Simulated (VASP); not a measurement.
# H5C16 in VASP: single point with PBE

Aim: the single point of H5C16 with PBE.

Everything below comes from runs of VASP 6.6.1. Logs are shortened: lines on timing, memory, paths and dates and some standing lists are left out, and cuts for length are marked.

## Step 1: The cell of the first run

The cell holds a slab with vacuum, 21 atoms: a = 5.049 Å, b = 5.049 Å, c = 16.676 Å, α = 90.00°, β = 90.00°, γ = 60.00°.

## Step 2: Single point, PBE, collinear spin

File INCAR:

```
ALGO     = Normal         # electronic algorithm
EDIFF    = 1E-6           # SCF threshold, eV
ENCUT    = 520            # plane-wave cutoff, eV
GGA      = PE             # functional
GGA_COMPAT= F            
ISIF     = 2              # what is computed and relaxed
ISMEAR   = -1             # smearing method
ISPIN    = 2              # spin polarisation
LASPH    = T              # aspherical terms in the spheres
LCHARG   = T              # write CHGCAR
LELF     = T              # ELF
LORBIT   = 11             # projections on sites
LREAL    = F              # projectors in reciprocal space
LVHAR    = T            
LWAVE    = F              # write WAVECAR
MAGMOM   = 0 0 0 0 0 0 0 0 0 0.06 0.09 0.06 0.06 0 0 0 0 0 0.33 0.33 0.33 # initial moments
NBANDS   = 54             # bands
NELM     = 200            # most SCF steps
NELMDL   = -8           
PREC     = Accurate       # precision mode
SIGMA    = 0.05           # smearing width, eV
```

File KPOINTS:

```
k-points
0
Gamma
  3 3 1
```

File POSCAR:

```
H5C16
1.0
    5.0487420000      0.0000000000      0.0000000000
    2.5243710000      4.3723390000      0.0000000000
    0.0000000000      0.0000000000     16.6764260000
H C
5 16
Direct
    0.1666667848      0.1666666285      0.0599648870
    0.6666667848      0.1666666285      0.0599648870
    0.1666666285      0.6666667429      0.0599648870
    0.6666666285      0.6666667429      0.0599648870
    0.3652367536      0.6125988859      0.3448352783
    0.1666667848      0.1666666285      0.1259263226
    0.6666667848      0.1666666285      0.1259263226
    0.1666666285      0.6666667429      0.1259263226
    0.6666666285      0.6666667429      0.1259263226
   -0.1666666285      0.3333332571      0.1568253294
    0.3333333715      0.3333332571      0.1568253294
   -0.1666667848      0.8333333715      0.1568253294
    0.3333332152      0.8333333715      0.1568253294
   -0.1774187904      0.3395969526      0.2592093174
    0.3248062109      0.3382605969      0.2525900933
   -0.1717911721      0.8364726523      0.2545207828
    0.3251020217      0.8424660119      0.2491650189
   -0.0055120179      0.0045646049      0.2755198866
    0.4934363084      0.0047985758      0.2741631810
   -0.0071796853      0.5024781930      0.2756648217
    0.4749411009      0.5191784077      0.2837572631
```

Potentials or basis: VASP PAW PBE potentials, release 64 (H, C).

Run with:

```bash
cat potpaw_PBE.64/H/POTCAR potpaw_PBE.64/C/POTCAR > POTCAR
mpirun -np 1 vasp_std > vasp.out
```

OUTCAR:

```text
EDIFF = 1E-6
   ENCUT = 520
   GGA = PE
   ISIF = 2
   ISMEAR = -1
   ISPIN = 2
   LASPH = T
   LORBIT = 11
   LREAL = F
   NELM = 200
   NELMDL = -8
   PREC = Accurate

 ion  position               nearest neighbor table
   1  0.167  0.167  0.060-   6 1.10
   2  0.667  0.167  0.060-   7 1.10
   3  0.167  0.667  0.060-   8 1.10
   4  0.667  0.667  0.060-   9 1.10
   5  0.365  0.613  0.345-  21 1.14
   6  0.167  0.167  0.126-   1 1.10  11 1.55  13 1.55  10 1.55
   7  0.667  0.167  0.126-   2 1.10  10 1.55  12 1.55  11 1.55
   8  0.167  0.667  0.126-   3 1.10  13 1.55  12 1.55  11 1.55
   9  0.667  0.667  0.126-   4 1.10  12 1.55  13 1.55  10 1.55
  10  0.833  0.333  0.157-   7 1.55   6 1.55   9 1.55  14 1.71
  11  0.333  0.333  0.157-   6 1.55   7 1.55   8 1.55  15 1.60
  12  0.833  0.833  0.157-   9 1.55   7 1.55   8 1.55  16 1.63
  13  0.333  0.833  0.157-  17 1.54   8 1.55   6 1.55   9 1.55
  14  0.823  0.340  0.259-  20 1.48  18 1.49  21 1.57  10 1.71
  15  0.325  0.338  0.253-  20 1.50  19 1.50  21 1.54  11 1.60
  16  0.828  0.836  0.255-  19 1.50  20 1.50  18 1.50  12 1.63
  17  0.325  0.842  0.249-  19 1.50  18 1.51  21 1.53  13 1.54
  18  0.994  0.005  0.276-  14 1.49  16 1.50  17 1.51
  19  0.493  0.005  0.274-  16 1.50  15 1.50  17 1.50
  20  0.993  0.502  0.276-  14 1.48  15 1.50  16 1.50
  21  0.475  0.519  0.284-   5 1.14  17 1.53  15 1.54  14 1.57

  LATTYP: Found a hexagonal cell.
 ALAT       =     5.0487421480
 C/A-ratio  =     3.3030853055

  Lattice vectors:

 A1 = (  -2.5243710000,  -4.3723390000,   0.0000000000)
 A2 = (   5.0487420000,   0.0000000000,   0.0000000000)
 A3 = (   0.0000000000,   0.0000000000,  16.6764260000)

Analysis of symmetry for initial positions (statically):
=====================================================================
 Subroutine PRICEL returns:
 Original cell was already a primitive cell.

 Routine SETGRP: Setting up the symmetry group for a
 hexagonal supercell.

 Subroutine GETGRP returns: Found  1 space group operations
 (whereof  1 operations were pure point group operations)
 out of a pool of 24 trial point group operations.

The static configuration has the point symmetry C_1 .

Analysis of symmetry for dynamics (positions and initial velocities):
=====================================================================
 Subroutine PRICEL returns:
 Original cell was already a primitive cell.

 Routine SETGRP: Setting up the symmetry group for a
 hexagonal supercell.

 Subroutine GETGRP returns: Found  1 space group operations
 (whereof  1 operations were pure point group operations)
 out of a pool of 24 trial point group operations.

The dynamic configuration has the point symmetry C_1 .

Analysis of structural, dynamic, and magnetic symmetry:
=====================================================================
 Subroutine PRICEL returns:
 Original cell was already a primitive cell.

 Routine SETGRP: Setting up the symmetry group for a
 hexagonal supercell.

 Subroutine GETGRP returns: Found  1 space group operations
 (whereof  1 operations were pure point group operations)
 out of a pool of 24 trial point group operations.

The overall configuration has the point symmetry C_1 .

 Subroutine INISYM returns: Found  1 space group operations
 (whereof  1 operations are pure point group operations),
 and found     1 'primitive' translations

----------------------------------------------------------------------------------------

                                     Primitive cell

  volume of cell :     368.1290

  direct lattice vectors                    reciprocal lattice vectors
     5.048742000  0.000000000  0.000000000     0.198069143 -0.114355268  0.000000000
     2.524371000  4.372339000  0.000000000     0.000000000  0.228710537  0.000000000
     0.000000000  0.000000000 16.676426000     0.000000000  0.000000000  0.059964887

  length of vectors
     5.048742000  5.048742148 16.676426000     0.228710544  0.228710537  0.059964887

  position of ions in fractional coordinates (direct lattice)
     0.166666785  0.166666629  0.059964887
     0.666666785  0.166666629  0.059964887
     0.166666629  0.666666743  0.059964887
     0.666666629  0.666666743  0.059964887
     0.365236754  0.612598886  0.344835278
     0.166666785  0.166666629  0.125926323
[... 60 lines left out ...]

 Subroutine IBZKPT returns following result:
 ===========================================

 Found      5 irreducible k-points:

 Following reciprocal coordinates:
            Coordinates               Weight
  0.000000  0.000000  0.000000      1.000000
  0.333333  0.000000  0.000000      2.000000
  0.333333  0.333333  0.000000      2.000000
  0.000000  0.333333  0.000000      2.000000
 -0.333333  0.333333  0.000000      2.000000
   k-points           NKPTS =      5   k-points in BZ     NKDIM =      5   number of bands    NBANDS=     54
   number of dos      NEDOS =    301   number of ions     NIONS =     21
   total plane-waves  NPLWV = 201600
   dimension x,y,z NGX =    40 NGY =   40 NGZ =  126
   dimension x,y,z NGXF=    80 NGYF=   80 NGZF=  252
   ions per type =               5  16
   NGX,Y,Z   is equivalent  to a cutoff of  13.17, 13.17, 12.56 a.u.
   NGXF,Y,Z  is equivalent  to a cutoff of  26.34, 26.34, 25.12 a.u.
 SYSTEM =  unknown system
   PREC   = accura    normal or accurate (medium, high low for compatibility)
   ISTART =      0    job   : 0-new  1-cont  2-samecut
   ICHARG =      2    charge: 1-file 2-atom 10-const
   ISPIN  =      2    spin polarized calculation?
   LNONCOLLINEAR =      F non collinear calculations
   LSORBIT =      F    spin-orbit coupling
   LASPH  =      T    aspherical Exc in radial PAW
   ENCUT  =  520.0 eV  38.22 Ry    6.18 a.u.   9.39  9.39 31.01*2*pi/ulx,y,z
   NELM   =    200;   NELMIN=  2; NELMDL= -8     # of ELM steps
   EDIFF  = 0.1E-05   stopping-criterion for ELM
   LREAL  =      F    real-space projection
   EDIFFG = 0.1E-04   stopping-criterion for IOM
   NSW    =      0    number of steps for IOM
   IBRION =     -1    ionic relax: 0-MD 1-quasi-New 2-CG
   NFREE  =      0    steps in history (QN), initial steepest desc. (CG)
   ISIF   =      2    stress and relaxation
   ISYM   =      2    0-nonsym 1-usesym 2-fastsym
   POTIM  = 0.5000    time-step for ionic-motion
   TEBEG  =    0.0;   TEEND  =   0.0 temperature during run
   PSTRESS=    0.0 pullay stress
   NELECT =      69.0000    total number of electrons
   NUPDOWN=      -1.0000    fix difference up-down
   EMIN   =  10.00;   EMAX   =-10.00  energy-range for DOS
   EFERMI =   0.00;   METHOD = LEGACY
   ISMEAR =    -1;   SIGMA  =   0.05  broadening in eV -4-tet -1-fermi 0-gaus
   EFERMI_NEDOS =   21; number of points for ismear=-14 and -15
   IALGO  =     38    algorithm
   IMIX   =      4    mixing-type and parameters
     AMIX     =   0.40;   BMIX     =  1.00
     AMIX_MAG =   1.60;   BMIX_MAG =  1.00
  volume/ion in A,a.u.               =      17.53       118.30
  Fermi-wavevector in a.u.,A,eV,Ry     =   0.936896  1.770476 11.942832  0.877773
  Thomas-Fermi vector in A             =   2.063952
   LORBIT       =     11    0 simple, 1 ext, 2 COOP (PROOUT), +10 PAW based schemes
   GGA     = PE    functional components
   LHFCALC =     F    Hartree Fock is set to
   AEXX    =    0.0000 exact exchange contribution
   IVDW    =     0    specifies the selected vdW correction
   LEPSILON=     F    determine dielectric tensor
   LRPA    =     F    only Hartree local field effects (RPA)
 spin polarized calculation
  energy-cutoff  :      520.00
  volume of cell :      368.13
 maximum number of plane-waves:      9916
 NGX is ok and might be reduce to    40

 number of electron      69.0000002 magnetization       0.9999791

 Free energy of the ion-electron system (eV)
  ---------------------------------------------------
  ext. energy  EPLUGINS =         0.00000000
  ---------------------------------------------------
  free energy    TOTEN  =      -157.95026651 eV

  energy without entropy =     -157.95024201  energy(sigma->0) =     -157.95025426

 E-fermi :   0.2107     XC(G=0):  -4.7245

 val. band max:       -0.2559257365   @ k =  -0.3333   0.3333   0.0000
 cond. band min:       0.6523073370   @ k =   0.0000   0.0000   0.0000
 fundamental gap:      0.9082330735
 Fermi energy:         0.2107443844

 spin component 1

 k-point     1 :       0.0000    0.0000    0.0000
  band No.  band energies     occupation
      1     -20.7803      1.00000
      2     -18.0925      1.00000
      3     -15.7183      1.00000
      4     -15.5373      1.00000
      5     -15.3644      1.00000
      6     -14.5844      1.00000
[... 234 lines left out ...]
     45       6.3445      0.00000
     46       6.4985      0.00000
 Fermi energy:         0.2107443844

 spin component 2

 k-point     1 :       0.0000    0.0000    0.0000
  band No.  band energies     occupation
      1     -20.7097      1.00000
      2     -18.0281      1.00000
      3     -15.6356      1.00000
      4     -15.4976      1.00000
      5     -15.3034      1.00000
      6     -14.4473      1.00000
[... 234 lines left out ...]
     45       6.5160      0.00000
     46       6.5697      0.00000
 [bands above 46 left out]

------------------------ aborting loop because EDIFF is reached ----------------------------------------

  FORCE on cell =-STRESS in cart. coord.  units (eV):
  Direction    XX          YY          ZZ          XY          YZ          ZX
  --------------------------------------------------------------------------------------
  -------------------------------------------------------------------------------------
  Total        0.4188213      0.8768695     -2.2900642      1.5334632     -4.1710724      2.9466246
  in kB        1.8228012      3.8163270     -9.9668578      6.6739656    -18.1534147     12.8243511
  external PRESSURE =      -1.4425765 kB  Pullay stress =       0.0000000 kB

 VOLUME and BASIS-vectors are now :
 -----------------------------------------------------------------------------
  energy-cutoff  :      520.00
  volume of cell :      368.13
      direct lattice vectors                 reciprocal lattice vectors
     5.048742000  0.000000000  0.000000000     0.198069143 -0.114355268  0.000000000
     2.524371000  4.372339000  0.000000000     0.000000000  0.228710537  0.000000000
     0.000000000  0.000000000 16.676426000     0.000000000  0.000000000  0.059964887

 POSITION                                       TOTAL-FORCE (eV/Angst)
 -----------------------------------------------------------------------------------
      1.26219      0.72872      1.00000        -0.054630      0.068492     -0.196569
      3.78656      0.72872      1.00000         0.016355      0.000960     -0.232496
      2.52437      2.91489      1.00000        -0.028145      0.015723     -0.232649
      5.04874      2.91489      1.00000         0.025191     -0.013748     -0.223624
      3.39041      2.67849      5.75062         1.274195     -1.873631      0.056950
      1.26219      0.72872      2.10000        -0.009160      0.033844      1.544472
[... 13 lines left out ...]
      6.28093      2.19700      4.59710        -0.019997      0.085998      0.004154
      3.70845      2.27002      4.73206        -0.095567      0.101789      0.139302
 -----------------------------------------------------------------------------------
    total drift:                               -0.000057      0.000202      0.000599

  FREE ENERGIE OF THE ION-ELECTRON SYSTEM (eV)
  ---------------------------------------------------
  free  energy   TOTEN  =      -157.9502665090 eV

  energy  without entropy=     -157.9502420119  energy(sigma->0) =     -157.95025426

 total charge

# of ion       s       p       d       tot
------------------------------------------
    1        0.648   0.044   0.000   0.692
    2        0.647   0.044   0.000   0.691
    3        0.649   0.044   0.000   0.693
    4        0.648   0.044   0.000   0.692
    5        0.603   0.040   0.000   0.643
    6        0.836   1.753   0.000   2.589
[... 13 lines left out ...]
   20        0.848   1.689   0.000   2.537
   21        0.828   1.727   0.000   2.556
--------------------------------------------------
tot         16.549  27.740   0.000  44.289

 magnetization (x)

# of ion       s       p       d       tot
------------------------------------------
    1        0.002  -0.000   0.000   0.002
    2        0.004   0.000   0.000   0.004
    3        0.005   0.000   0.000   0.005
    4       -0.000  -0.000   0.000  -0.001
    5       -0.001  -0.000   0.000  -0.001
    6       -0.001  -0.002   0.000  -0.003
[... 13 lines left out ...]
   20        0.035   0.367   0.000   0.402
   21        0.002   0.008   0.000   0.010
--------------------------------------------------
tot          0.068   0.473   0.000   0.540
```

Run time: 18 min. Hardware: 1 thread of Oxide Virtual Turin-like, shared host; peak memory 0.64 GiB.

Results:

```yaml
Free_energy: -157.9503 eV
Largest_force: 2.267 eV/Å
Band_gap_on_the_k_mesh: 0.91 eV (least direct gap 1.23 eV)
Net_moment: 1.00 μB per cell
Site_moments: H +0.00, +0.01, -0.00 (each value once); C -0.00, +0.01, -0.02, +0.00, +0.06, +0.04, -0.01, -0.38, +0.42, +0.40 (each value once) μB
Valence_electrons_inside_the_program's_atomic_spheres: H 0.69, 0.64 (each value once); C 2.59, 2.49, 2.54, 2.52, 2.56, 2.57, 2.60, 2.53 (each value once)
```

Forces in eV/Å, atoms in the order of the input:
```
H   -0.055  0.068 -0.197
H    0.016  0.001 -0.232
H   -0.028  0.016 -0.233
H    0.025 -0.014 -0.224
H    1.274 -1.874  0.057
C   -0.009  0.034  1.544
C    0.009  0.019  1.638
C   -0.022 -0.013  1.339
C    0.001 -0.033  1.537
C   -0.505  0.304 -0.695
C    0.024  0.241 -1.121
C   -0.019  0.109 -1.411
C   -0.091  0.152 -1.691
C   -0.079  0.163 -0.181
C   -0.050  0.067 -0.085
C   -0.058  0.099  0.007
C   -0.115  0.103  0.089
C   -0.135  0.294 -0.301
C   -0.067  0.077  0.016
C   -0.020  0.086  0.004
C   -0.096  0.102  0.139
```

Levels at points of the mesh, in eV from the valence-band top:
Spin up:
```
           k point  band 31  band 32  band 33  band 34  band 35  band 36  band 37  band 38  band 39  band 40
(0.00, 0.00, 0.00)    -2.34    -1.15    -1.13    -0.81    -0.38     0.96     2.53     3.66     4.76     4.88
```
Spin down:
```csv
k point,band 30,band 31,band 32,band 33,band 34,band 35,band 36,band 37,band 38,band 39
"(0.00, 0.00, 0.00)",-2.47,-2.30,-1.10,-1.09,-0.56,0.91,1.20,2.64,3.78,4.90
```

Caveat: the k points lie up to 0.48 Å⁻¹ apart; there is no dipole correction, which matters where the two faces differ.
